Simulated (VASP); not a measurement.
# Ti3Te2Se (P4mm) in VASP: single point with PBE

Aim: the single point of Ti3Te2Se with PBE.

Program: VASP 6.6.1. These are calculated values, not measurements. Logs are shortened: lines on timing, memory, paths and dates and some standing lists are left out, and cuts for length are marked.

### 1 The cell of the first run

Symmetry: P4mm, No. 99, tetragonal system. The conventional cell has a = 3.497 Å, b = 3.497 Å, c = 10.477 Å, α = 90.00°, β = 90.00°, γ = 90.00°. Ti (site symmetry 4mm) has 5 Te at 2.80 to 2.88 Å and 9 Ti at 2.91 to 3.50 Å within 3.7 Å. Within 3.6 Å of Ti (site symmetry 4mm) lie 4 Se at 2.75 Å and 4 Te at 3.16 Å and 5 Ti at 3.27 to 3.50 Å. Ti (site symmetry 4mm) has 5 Te at 2.81 to 2.84 Å and 8 Ti at 2.91 to 3.50 Å within 3.7 Å. Te (site symmetry 4mm) has 5 Ti at 2.81 to 2.88 Å and 4 Te at 3.50 Å within 3.7 Å. Te (site symmetry 4mm) has 9 Ti at 2.80 to 3.16 Å and 1 Se at 3.18 Å and 4 Te at 3.50 Å within 3.7 Å. Within 3.6 Å of Se (site symmetry 4mm) lie 4 Ti at 2.75 Å and 1 Te at 3.18 Å and 4 Se at 3.50 Å.

### 2 Single point, PBE, collinear spin

INCAR

```
  ALGO = Normal
  EDIFF = 1E-6
  ENCUT = 500
  GGA = PE
  GGA_COMPAT = F
  ISIF = 2
  ISMEAR = 0
  ISPIN = 2
  LASPH = T
  LCHARG = F
  LMAXMIX = 4
  LORBIT = 11
  LREAL = F
  LWAVE = F
  MAGMOM = 0 0.19 0 0 0 0
  NBANDS = 40
  NELM = 200
  PREC = Accurate
  SIGMA = 0.1
```

KPOINTS

```
k-points
0
Gamma
  10 10 4
```

POSCAR

```
Ti3Te2Se
1.0
    3.4969601186      0.0000000000      0.0000000000
    0.0000000000      3.4969601186      0.0000000000
    0.0000000000      0.0000000000     10.4771896488
Ti Te Se
3 2 1
Direct
    1.0000000000      0.0000000000      0.6571493040
    0.0000000000      1.0000000000      0.3447782512
    0.5000000000      0.5000000000      0.8040584118
    1.0000000000      1.0000000000      0.9321645791
    0.5000000000      0.5000000000      0.5326283497
    0.5000000000      0.5000000000      0.2292230742
```

Potentials or basis: VASP PAW PBE potentials, release 64 (Ti_sv, Te, Se).

Run with:

```bash
$ cat potpaw_PBE.64/Ti_sv/POTCAR potpaw_PBE.64/Te/POTCAR potpaw_PBE.64/Se/POTCAR > POTCAR
$ mpirun -np 1 vasp_std > vasp.out
```

OUTCAR:

```text
EDIFF = 1E-6
   ENCUT = 500
   GGA = PE
   ISIF = 2
   ISMEAR = 0
   ISPIN = 2
   LASPH = T
   LORBIT = 11
   LREAL = F
   NELM = 200
   PREC = Accurate

 ion  position               nearest neighbor table
   1  0.000  0.000  0.657-   5 2.80   5 2.80   5 2.80   5 2.80   4 2.88   3 2.91   3 2.91   3 2.91
                             3 2.91
   2  0.000  0.000  0.345-   6 2.75   6 2.75   6 2.75   6 2.75   5 3.16   5 3.16   5 3.16   5 3.16

   3  0.500  0.500  0.804-   4 2.81   4 2.81   4 2.81   4 2.81   5 2.84   1 2.91   1 2.91   1 2.91
                             1 2.91
   4  0.000  0.000  0.932-   3 2.81   3 2.81   3 2.81   3 2.81   1 2.88
   5  0.500  0.500  0.533-   1 2.80   1 2.80   1 2.80   1 2.80   3 2.84   2 3.16   2 3.16   2 3.16
                             2 3.16   6 3.18
   6  0.500  0.500  0.229-   2 2.75   2 2.75   2 2.75   2 2.75   5 3.18

  LATTYP: Found a simple tetragonal cell.
 ALAT       =     3.4969601186
 C/A-ratio  =     2.9960849691

  Lattice vectors:

 A1 = (   3.4969601186,   0.0000000000,   0.0000000000)
 A2 = (   0.0000000000,   3.4969601186,   0.0000000000)
 A3 = (   0.0000000000,   0.0000000000,  10.4771896488)

Analysis of symmetry for initial positions (statically):
=====================================================================
 Subroutine PRICEL returns:
 Original cell was already a primitive cell.

 Routine SETGRP: Setting up the symmetry group for a
 simple tetragonal supercell.

 Subroutine GETGRP returns: Found  8 space group operations
 (whereof  8 operations were pure point group operations)
 out of a pool of 16 trial point group operations.

The static configuration has the point symmetry C_4v.

Analysis of symmetry for dynamics (positions and initial velocities):
=====================================================================
 Subroutine PRICEL returns:
 Original cell was already a primitive cell.

 Routine SETGRP: Setting up the symmetry group for a
 simple tetragonal supercell.

 Subroutine GETGRP returns: Found  8 space group operations
 (whereof  8 operations were pure point group operations)
 out of a pool of 16 trial point group operations.

The dynamic configuration has the point symmetry C_4v.

Analysis of structural, dynamic, and magnetic symmetry:
=====================================================================
 Subroutine PRICEL returns:
 Original cell was already a primitive cell.

 Routine SETGRP: Setting up the symmetry group for a
 simple tetragonal supercell.

 Subroutine GETGRP returns: Found  8 space group operations
 (whereof  8 operations were pure point group operations)
 out of a pool of 16 trial point group operations.

The overall configuration has the point symmetry C_4v.

 Subroutine INISYM returns: Found  8 space group operations
 (whereof  8 operations are pure point group operations),
 and found     1 'primitive' translations

----------------------------------------------------------------------------------------

                                     Primitive cell

  volume of cell :     128.1227

  direct lattice vectors                    reciprocal lattice vectors
     3.496960119  0.000000000  0.000000000     0.285962655  0.000000000  0.000000000
     0.000000000  3.496960119  0.000000000     0.000000000  0.285962655  0.000000000
     0.000000000  0.000000000 10.477189649     0.000000000  0.000000000  0.095445442

  length of vectors
     3.496960119  3.496960119 10.477189649     0.285962655  0.285962655  0.095445442

  position of ions in fractional coordinates (direct lattice)
     0.000000000  0.000000000  0.657149304
     0.000000000  0.000000000  0.344778251
     0.500000000  0.500000000  0.804058412
     0.000000000  0.000000000  0.932164579
     0.500000000  0.500000000  0.532628350
     0.500000000  0.500000000  0.229223074

  ion indices of the primitive-cell ions
   primitive index   ion index
                 1           1
                 2           2
                 3           3
                 4           4
                 5           5
                 6           6

[... 51 lines left out ...]
  0.200000  0.000000  0.250000      8.000000
 [... further k-points ...]
   k-points           NKPTS =     63   k-points in BZ     NKDIM =     63   number of bands    NBANDS=     40
   number of dos      NEDOS =    301   number of ions     NIONS =      6
   total plane-waves  NPLWV =  62720
   dimension x,y,z NGX =    28 NGY =   28 NGZ =   80
   dimension x,y,z NGXF=    56 NGYF=   56 NGZF=  160
   ions per type =               3   2   1
   NGX,Y,Z   is equivalent  to a cutoff of  13.31, 13.31, 12.69 a.u.
   NGXF,Y,Z  is equivalent  to a cutoff of  26.62, 26.62, 25.39 a.u.
 SYSTEM =  unknown system
   PREC   = accura    normal or accurate (medium, high low for compatibility)
   ISTART =      0    job   : 0-new  1-cont  2-samecut
   ICHARG =      2    charge: 1-file 2-atom 10-const
   ISPIN  =      2    spin polarized calculation?
   LNONCOLLINEAR =      F non collinear calculations
   LSORBIT =      F    spin-orbit coupling
   LASPH  =      T    aspherical Exc in radial PAW
   ENCUT  =  500.0 eV  36.75 Ry    6.06 a.u.   6.38  6.38 19.10*2*pi/ulx,y,z
   NELM   =    200;   NELMIN=  2; NELMDL= -5     # of ELM steps
   EDIFF  = 0.1E-05   stopping-criterion for ELM
   LREAL  =      F    real-space projection
   EDIFFG = 0.1E-04   stopping-criterion for IOM
   NSW    =      0    number of steps for IOM
   IBRION =     -1    ionic relax: 0-MD 1-quasi-New 2-CG
   NFREE  =      0    steps in history (QN), initial steepest desc. (CG)
   ISIF   =      2    stress and relaxation
   ISYM   =      2    0-nonsym 1-usesym 2-fastsym
   POTIM  = 0.5000    time-step for ionic-motion
   TEBEG  =    0.0;   TEEND  =   0.0 temperature during run
   PSTRESS=    0.0 pullay stress
   NELECT =      54.0000    total number of electrons
   NUPDOWN=      -1.0000    fix difference up-down
   EMIN   =  10.00;   EMAX   =-10.00  energy-range for DOS
   EFERMI =   0.00;   METHOD = LEGACY
   ISMEAR =     0;   SIGMA  =   0.10  broadening in eV -4-tet -1-fermi 0-gaus
   EFERMI_NEDOS =   21; number of points for ismear=-14 and -15
   IALGO  =     38    algorithm
   IMIX   =      4    mixing-type and parameters
     AMIX     =   0.40;   BMIX     =  1.00
     AMIX_MAG =   1.60;   BMIX_MAG =  1.00
  volume/ion in A,a.u.               =      21.35       144.10
  Fermi-wavevector in a.u.,A,eV,Ry     =   1.227432  2.319510 20.498385  1.506589
  Thomas-Fermi vector in A             =   2.362395
   LORBIT       =     11    0 simple, 1 ext, 2 COOP (PROOUT), +10 PAW based schemes
   GGA     = PE    functional components
   LHFCALC =     F    Hartree Fock is set to
   AEXX    =    0.0000 exact exchange contribution
   IVDW    =     0    specifies the selected vdW correction
   LEPSILON=     F    determine dielectric tensor
   LRPA    =     F    only Hartree local field effects (RPA)
 spin polarized calculation
 Gauss-broadening in eV      SIGMA  =   0.10
  energy-cutoff  :      500.00
  volume of cell :      128.12
 maximum number of plane-waves:      3288
 NGX is ok and might be reduce to    28
   NGX = 13   NGY = 13   NGZ = 39

 number of electron      53.9999986 magnetization       0.0093056

 Free energy of the ion-electron system (eV)
  ---------------------------------------------------
  ext. energy  EPLUGINS =         0.00000000
  ---------------------------------------------------
  free energy    TOTEN  =       -36.98173588 eV

  energy without entropy =      -36.96105763  energy(sigma->0) =      -36.97139675

 E-fermi :   8.2325     XC(G=0): -10.5955

 val. band max:        8.2313526863   @ k =   0.3000   0.0000   0.0000
 cond. band min:       8.2365934569   @ k =   0.3000   0.0000   0.0000
 fundamental gap:      0.0052407706
 Fermi energy:         8.2324563830

 spin component 1

 k-point     1 :       0.0000    0.0000    0.0000
  band No.  band energies     occupation
      1     -49.4382      1.00000
      2     -49.0089      1.00000
      3     -48.8459      1.00000
      4     -25.7087      1.00000
      5     -25.6618      1.00000
      6     -25.6618      1.00000
[... 997 lines left out ...]
     38      11.1695      0.00000
     39      11.2479      0.00000

 [... further k-points ...]

 spin component 2

 k-point     1 :       0.0000    0.0000    0.0000
  band No.  band energies     occupation
      1     -49.4293      1.00000
      2     -49.0099      1.00000
      3     -48.8472      1.00000
      4     -25.7005      1.00000
      5     -25.6524      1.00000
      6     -25.6524      1.00000
[... 997 lines left out ...]
     38      11.1687      0.00000
     39      11.2477      0.00000

 [... further k-points ...]

 [bands above 39 left out]

------------------------ aborting loop because EDIFF is reached ----------------------------------------

  FORCE on cell =-STRESS in cart. coord.  units (eV):
  Direction    XX          YY          ZZ          XY          YZ          ZX
  --------------------------------------------------------------------------------------
  -------------------------------------------------------------------------------------
  Total        0.0133137      0.0133137      0.0287711      0.0000000     -0.0000000      0.0000000
  in kB        0.1664886      0.1664886      0.3597834      0.0000000     -0.0000000      0.0000000
  external PRESSURE =       0.2309202 kB  Pullay stress =       0.0000000 kB

 VOLUME and BASIS-vectors are now :
 -----------------------------------------------------------------------------
  energy-cutoff  :      500.00
  volume of cell :      128.12
      direct lattice vectors                 reciprocal lattice vectors
     3.496960119  0.000000000  0.000000000     0.285962655  0.000000000  0.000000000
     0.000000000  3.496960119  0.000000000     0.000000000  0.285962655  0.000000000
     0.000000000  0.000000000 10.477189649     0.000000000  0.000000000  0.095445442

 POSITION                                       TOTAL-FORCE (eV/Angst)
 -----------------------------------------------------------------------------------
      0.00000      0.00000      6.88508        -0.000000      0.000000     -0.003591
      0.00000      0.00000      3.61231         0.000000      0.000000      0.005172
      1.74848      1.74848      8.42427         0.000000     -0.000000      0.001183
      0.00000      0.00000      9.76647         0.000000      0.000000      0.013915
      1.74848      1.74848      5.58045         0.000000     -0.000000     -0.007049
      1.74848      1.74848      2.40161         0.000000      0.000000     -0.009631
 -----------------------------------------------------------------------------------
    total drift:                               -0.000000      0.000000     -0.000735

  FREE ENERGIE OF THE ION-ELECTRON SYSTEM (eV)
  ---------------------------------------------------
  free  energy   TOTEN  =       -36.9817358773 eV

  energy  without entropy=      -36.9610576286  energy(sigma->0) =      -36.97139675

 total charge

# of ion       s       p       d       tot
------------------------------------------
    1        2.171   6.122   1.988  10.282
    2        2.138   6.055   1.887  10.079
    3        2.166   6.114   1.973  10.252
    4        1.382   2.018   0.054   3.454
    5        1.363   2.017   0.100   3.480
    6        1.464   2.334   0.032   3.830
--------------------------------------------------
tot         10.683  24.661   6.034  41.377

 magnetization (x)

# of ion       s       p       d       tot
------------------------------------------
    1       -0.000  -0.000  -0.001  -0.001
    2        0.000   0.000   0.008   0.009
    3       -0.000  -0.000  -0.001  -0.001
    4        0.000   0.000  -0.000   0.000
    5       -0.000  -0.000  -0.000  -0.000
    6       -0.000  -0.000   0.000  -0.000
--------------------------------------------------
tot          0.000  -0.000   0.006   0.006
```

Wall time 13 min (1 thread of Intel Xeon 6975P-C, shared host); peak memory 0.6 GiB.

What came out:

- Free energy: -36.9817 eV
- Pressure: 0.0 GPa
- Largest force: 0.014 eV/Å
- Band gap on the k mesh: zero (filled and empty bands overlap)
- Net moment: 0.01 μB per cell
- Valence electrons inside the program's atomic spheres: Ti 10.28, 10.08, 10.25; Te 3.45, 3.48; Se 3.83

Forces in eV/Å, atoms in the order of the input:
```
Ti   0.000  0.000 -0.004
Ti   0.000  0.000  0.005
Ti   0.000  0.000  0.001
Te   0.000  0.000  0.014
Te   0.000  0.000 -0.007
Se   0.000  0.000 -0.010
```

Caveat: spin-orbit coupling is left out, which moves the levels of the heavy elements.
